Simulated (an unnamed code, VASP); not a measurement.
Two plane-wave programs on KF

INCAR

```
SYSTEM = KF
PREC     = Accurate       ! precision mode
ENCUT    = 520            ! plane-wave cutoff, eV
EDIFF    = 1E-6           ! SCF threshold, eV
ISMEAR   = -1             ! smearing method
SIGMA    = 0.02           ! smearing width, eV
LREAL    = .False.        ! projectors in reciprocal space
LASPH    = .True.         ! aspherical terms in the spheres
NELM     = 80             ! most SCF steps
ALGO     = Normal         ! electronic algorithm
ISIF     = 2              ! what is computed and relaxed
LWAVE    = .False.        ! write WAVECAR
LCHARG   = .False.        ! write CHGCAR
GGA      = PE             ! functional
NBANDS   = 24             ! bands
```

Contents of KPOINTS:

```
regular mesh
0
Gamma
  6 6 6
  0 0 0
```

The input POSCAR:

```
KF
1.0
    4.4401521950      0.0000000000      0.0000000000
   -2.2200760975      3.8452845975      0.0000000000
    0.0000000000      0.0000000000      5.2961418054
K F
2 2
Direct
    0.3333333333      0.6666666667     -0.0625000000
    0.6666666667      0.3333333333      0.4375000000
    0.3333333333      0.6666666667      0.4375000000
    0.6666666667      0.3333333333      0.9375000000
```

Input for the unnamed code:

```yaml
crystal:
  lattice:
    - [4.440152195, 0.0, 0.0]
    - [-2.2200760975, 3.8452845975, 0.0]
    - [0.0, 0.0, 5.2961418054]
  atoms:
    - { symbol: K, position: [0.3333333333, 0.6666666667, -0.0625] }
    - { symbol: K, position: [0.6666666667, 0.3333333333, 0.4375] }
    - { symbol: F, position: [0.3333333333, 0.6666666667, 0.4375] }
    - { symbol: F, position: [0.6666666667, 0.3333333333, 0.9375] }
kpoints:
  mp_grid: { grid: [6, 6, 6] }
  band_path:
    path:
      - [0.0, 0.0, 0.0]
      - [0.5, 0.0, 0.0]
      - [0.3333333333, 0.3333333333, 0.0]
      - [0.0, 0.0, 0.5]
      - [0.5, 0.0, 0.5]
      - [0.3333333333, 0.3333333333, 0.5]
    npoints: 1
hamiltonian:
  xc: pbe
scf:
  occupations: { method: fermi_dirac, width: 0.02 }
  n_extra_bands: 5
output:
  forces: true
  stress: true
  eigenvalues: true
```

Change from the starting cell: epitaxial_xy strain -1.0%.

Alike in both runs: task single point; functional PBE; k mesh 6 × 6 × 6; occupations fermi-dirac, width 0.02 eV; no spin polarisation.

|  | VASP | unnamed code |
| --- | --- | --- |
| version | VASP 6.6.1 | unnamed code |
| potentials or method | VASP PAW PBE potentials, release 64 (K_sv, F) | plane waves, PAW |
| plane-wave cutoff (eV) | 520 | 420 |
| valence electrons in the cell | 32 | 32 |

```tsv
	VASP	unnamed code	unnamed code less VASP
gap on the k mesh at the Fermi level (eV)	5.43	5.45	+0.016
pressure (GPa)	1.7	1.7	-0.03
traceless stress, the component that is largest in VASP (GPa)	-0.17	-0.17	0.000
```

Run times:

|  | unnamed code | VASP |
| --- | --- | --- |
| wall time | 1.3 s | not given |
| run on | 4 threads | 1 core |
| processor | Arm Neoverse V1 | Intel Xeon Platinum 8488C (Sapphire Rapids) |
| launch command | `dft run input.yaml --threads 4 --pin off --max-ram 4608MiB --backend cpu --events-out ev --progress --plain --runs-dir out` | `mpirun -np 1 vasp_std > vasp.out` |

Each time is that of a single run on a host shared with other jobs, which can slow it. A time includes anything else that the run computed. The unnamed code was a development build.
